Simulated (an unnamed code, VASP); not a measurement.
## Two plane-wave programs on Sc2GaP3

```
CELL_PARAMETERS angstrom
4.77606 0.00000 0.00000
-2.38803 4.13619 0.00000
0.00000 0.00000 8.63180
ATOMIC_POSITIONS crystal
Sc 0.00000 0.00000 0.67080
Sc 0.00000 0.00000 0.32920
Ga 0.00000 0.00000 0.00000
P 0.50000 0.00000 0.50000
P 0.00000 0.50000 0.50000
P 0.50000 0.50000 0.50000
```

Alike in both runs: functional PBE; k mesh 12 × 12 × 6; occupations gaussian, width 0.1 eV; no spin polarisation.

The unnamed code relaxed the structure, and its values are those at the end. VASP's run is a single point on that final structure, the one shown.

|  | VASP | unnamed code |
| --- | --- | --- |
| version | VASP 6.6.1 | unnamed code |
| potentials or method | VASP PAW PBE potentials, release 64 (Sc_sv, Ga_d, P) | scalar-relativistic, plane waves, PAW |
| plane-wave cutoff (eV) | 520 | 420 |
| valence electrons in the cell | 50 | 50 |

```tsv
	VASP	unnamed code	unnamed code less VASP
gap on the k mesh at the Fermi level (eV)	none	none	-
pressure (GPa)	0.0	0.0	0.00
rms of the force components (eV/Å)	0.006	0.000	-0.0059
```

A gap of «none» marks a metal or a gap that the smearing closes. With one functional, cell and mesh, what is left measures potentials, basis and numerics.

Cost of the runs:

|  | unnamed code | VASP |
| --- | --- | --- |
| wall time | 110 s | not given |
| run on | 1 thread | 1 core |
| processor | Arm Neoverse V2 | Intel Xeon 8259CL |
| launch command | `dft run input.yaml --threads 1 --pin off --max-ram 2560MiB --backend cpu --events-out ev --progress --plain --runs-dir out` | `mpirun -np 1 vasp_std > vasp.out` |

Each run was timed once on a host shared with other jobs, which can slow it. The unnamed code's time covers its whole relaxation, of 5 steps. The unnamed code was a development build. These times show the scale of the cost.
